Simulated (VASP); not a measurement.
The system is TaCuTe2.

```
Ta Cu Te
1.0
     3.73631    0.00000    0.00000
    -1.86815    3.23574    0.00000
     0.00000    0.00000   14.38134
Ta Cu Te
2 2 4
Direct
  0.66667 0.33333 0.12587
  0.33333 0.66667 0.62587
  0.66667 0.33333 0.37587
  0.33333 0.66667 0.87587
  0.00000 0.00000 0.00000
  0.33333 0.66667 0.25174
  0.00000 0.00000 0.50000
  0.66667 0.33333 0.75174
```

```yaml
Program: VASP 6.6.1
Task: relaxation of cell and atoms
Functional: PBE
Potentials_or_basis: VASP PAW PBE potentials, release 64 (Ta_pv, Cu, Te)
Cutoff: 600 eV
k_mesh: 6 × 6 × 2
Occupations: gaussian, width 0.1 eV
Spin: no spin polarisation
```

At the start: pressure 1.2 GPa; volume 21.73 Å³/atom.

Task: How do energy, volume and symmetry change on relaxing?

Result: Over 11 steps the energy falls by 19.1 meV/atom and the volume is 21.62 Å³/atom (-0.5 %); space group P6_3mc (No. 186, to 0.1 Å) before and after.

The path:
```
step  energy change (eV)  largest force (eV/Å)  pressure (GPa)  volume (Å³)
   1              0.0000                0.6389            1.19       173.87
   2             -0.0874                0.2224           -1.97       177.92
   3             -0.0885                0.2339           -1.68       177.50
   4             -0.1336                0.2002           -0.12       173.33
   5             -0.1341                0.2306            0.10       172.83
   6             -0.1452                0.1394            0.14       172.48
   7             -0.1471                0.0934            0.16       172.26
   8             -0.1502                0.0705           -0.05       172.79
   9             -0.1518                0.0436           -0.30       173.45
  10             -0.1524                0.0659            0.28       172.67
  11             -0.1528                0.0306            0.06       172.96
```

Final structure:
```
CELL_PARAMETERS angstrom
3.65920 0.00000 0.00000
-1.82960 3.16896 0.00000
0.00000 0.00000 14.91598
ATOMIC_POSITIONS crystal
Ta 0.66667 0.33333 0.12886
Ta 0.33333 0.66667 0.62886
Cu 0.66667 0.33333 0.37098
Cu 0.33333 0.66667 0.87098
Te 0.00000 0.00000 0.99965
Te 0.33333 0.66667 0.25401
Te 0.00000 0.00000 0.49965
Te 0.66667 0.33333 0.75401
```

Cost: the PBE cell relaxation behind this (8 atoms in its input) needed 27 min of wall time on one MPI rank of Intel Xeon 8259CL. Launch command: `mpirun -np 1 vasp_std > vasp.out`. The host was shared with other jobs.
